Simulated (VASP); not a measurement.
Set up this calculation in VASP 6.6.1, as the native input.

| Property | Result |
| --- | --- |
| Task | single point |
| Functional | PBE |
| Potentials or basis | VASP PAW PBE potentials, release 64 (La, Sr_sv, Mg) |
| Cutoff | 520 eV |
| k mesh | 5 × 5 × 5 |
| Occupations | fermi-dirac, width 0.05 eV |
| Spin | no spin polarisation |
| Dipole correction | no |
| Further INCAR settings | ALGO = Fast; EDIFF = 1e-06; NBANDS = 26 |

The structure of SrLaMg6 lies in POSCAR:

```
SrLaMg6
1.0
    5.3199410384      0.0000000000      0.0000000000
    0.0000000000      3.6746357678      5.7218660323
    0.0000000000     -3.6746357678      5.7218660323
La Sr Mg
1 1 6
Direct
    0.5000000000      0.8452680000      0.8452680000
    0.5000000000      0.3379670000      0.3379670000
    0.0000000000      0.1455890000      0.1455890000
    0.0000000000      0.6564990000      0.6564990000
    0.0000000000      0.6789860000      0.1668880000
    0.0000000000      0.1668880000      0.6789860000
    0.5000000000      0.8293720000      0.3394360000
    0.5000000000      0.3394360000      0.8293720000
```

One way to write it, as run:

INCAR

```
SYSTEM = SrLaMg6
PREC     = Accurate       ! precision mode
ENCUT    = 520            ! plane-wave cutoff, eV
EDIFF    = 1E-6           ! SCF threshold, eV
ISMEAR   = -1             ! smearing method
SIGMA    = 0.05           ! smearing width, eV
LREAL    = .False.        ! projectors in reciprocal space
LASPH    = .True.         ! aspherical terms in the spheres
NELM     = 80             ! most SCF steps
ALGO     = Fast           ! electronic algorithm
ISIF     = 2              ! what is computed and relaxed
LWAVE    = .False.        ! write WAVECAR
LCHARG   = .False.        ! write CHGCAR
GGA      = PE             ! functional
NBANDS   = 26             ! bands
```

KPOINTS

```
Automatic mesh
0
Gamma
  5 5 5
  0 0 0
```

Potentials or basis: VASP PAW PBE potentials, release 64 (La, Sr_sv, Mg).

Command:

```sh
$ cat potpaw_PBE.64/La/POTCAR potpaw_PBE.64/Sr_sv/POTCAR potpaw_PBE.64/Mg/POTCAR > POTCAR
$ mpirun -np 1 vasp_std > vasp.out
```

Results of the run:

```json
{"Pressure": "1.2 GPa", "Largest force": "0.121 eV/Å", "Band gap on the k mesh": "zero (an odd number of electrons rules out a gap without spin polarisation)"}
```

Caveat: spin-orbit coupling is left out, which moves the levels of the heavy elements.

Run time: 7 min on 1 thread of Intel(R) Xeon(R) Platinum 8488C (Sapphire Rapids), on a shared host, peak memory 0.47 GiB.
